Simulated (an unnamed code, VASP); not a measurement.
# YbGe2Pd3 in VASP and in the unnamed code

File INCAR:

```
  ALGO = All
  EDIFF = 1E-6
  ENCUT = 690
  GGA = PE
  GGA_COMPAT = F
  ISEARCH = 1
  ISIF = 2
  ISMEAR = 0
  KPAR = 4
  LASPH = T
  LCHARG = F
  LMAXMIX = 6
  LREAL = F
  LWAVE = F
  NBANDS = 50
  NELM = 300
  PREC = Accurate
  SIGMA = 0.1
```

The input KPOINTS:

```
k-points
0
Gamma
  8 8 8
```

POSCAR

```
YbGe2Pd3
1.0
    5.0766005828      0.0000000000      0.0000000000
    0.0000000000      5.0766005828      0.0000000000
    0.0000000000      0.0000000000      5.2259874877
Yb Ge Pd
1 2 3
Direct
    0.5000000000      0.5000000000      0.0000000000
    0.0000000000      0.0000000000      0.5000000000
    0.0000000000      0.0000000000      0.0000000000
    0.5000000000      0.5000000000      0.5000000000
    0.0000000000      0.5000000000      0.5000000000
    0.5000000000      0.0000000000      0.5000000000
```

Input for the unnamed code:

```yaml
crystal:
  lattice:
    - [5.0766005828, 0.0, 0.0]
    - [0.0, 5.0766005828, 0.0]
    - [0.0, 0.0, 5.2259874877]
  atoms:
    - { symbol: Yb, position: [0.5, 0.5, 0.0] }
    - { symbol: Ge, position: [0.0, 0.0, 0.5] }
    - { symbol: Ge, position: [0.0, 0.0, 0.0] }
    - { symbol: Pd, position: [0.5, 0.5, 0.5] }
    - { symbol: Pd, position: [0.0, 0.5, 0.5] }
    - { symbol: Pd, position: [0.5, 0.0, 0.5] }
basis:
  ecutwfc: 420
kpoints:
  mp_grid: { grid: [8, 8, 8] }
  band_path:
    path:
      - [[0.0, 0.0, 0.0], [0.0, 0.5, 0.0], [0.5, 0.5, 0.0], [0.0, 0.0, 0.0], [0.0, 0.0, 0.5], [0.0, 0.5, 0.5], [0.5, 0.5, 0.5], [0.0, 0.0, 0.5]]
      - [[0.0, 0.5, 0.0], [0.0, 0.5, 0.5]]
      - [[0.5, 0.5, 0.0], [0.5, 0.5, 0.5]]
    npoints: 14
hamiltonian:
  xc: pbe
scf:
  occupations: { method: gaussian, width: 0.1 }
  n_extra_bands: 15
output:
  forces: true
  stress: true
  eigenvalues: true
  populations: true
  dos: { projected: true, de: 0.02, nscf_kmesh: { grid: [10, 10, 10] } }
  bader: true
  write_density: true
  write_potential: true
  elf: true
  volumetric_format: npy
```

Alike in both runs: task single point; functional PBE; k mesh 8 × 8 × 8; occupations gaussian, width 0.1 eV; no spin polarisation.

|  | VASP | unnamed code |
| --- | --- | --- |
| version | VASP 6.6.1 | unnamed code |
| potentials or method | VASP PAW PBE potentials, release 64 (Yb, Ge_d, Pd) | scalar-relativistic, plane waves, PAW |
| plane-wave cutoff (eV) | 690 | 420 |
| valence electrons in the cell | 82 | 106 |

VASP gave:

```
gap on the k mesh at the Fermi level (eV)                     : none
pressure (GPa)                                                : 0.0
traceless stress, the component that is largest in VASP (GPa) : 0.16
```

Question: Estimate the unnamed code's values.

Answer: gap on the k mesh at the Fermi level (eV): none; pressure (GPa): 0.0; traceless stress, the component that is largest in VASP (GPa): 0.00.

A gap of «none» marks a metal or a gap that the smearing closes. VASP's potentials hold 82 valence electrons a cell and the unnamed code's 106, so a difference there can come from the potentials and not from the codes.

Spin-orbit coupling is off throughout.

Cost of the runs:

- unnamed code: 6.6 min of wall time on 1 thread of an Arm Neoverse N1, started by `dft run input.yaml --threads 1 --pin off --max-ram 2560MiB --backend cpu --events-out ev --progress --plain --runs-dir out`.

Each run was timed once on a shared host, so it is rough. A time includes anything else that the run computed. The unnamed code was a development build.
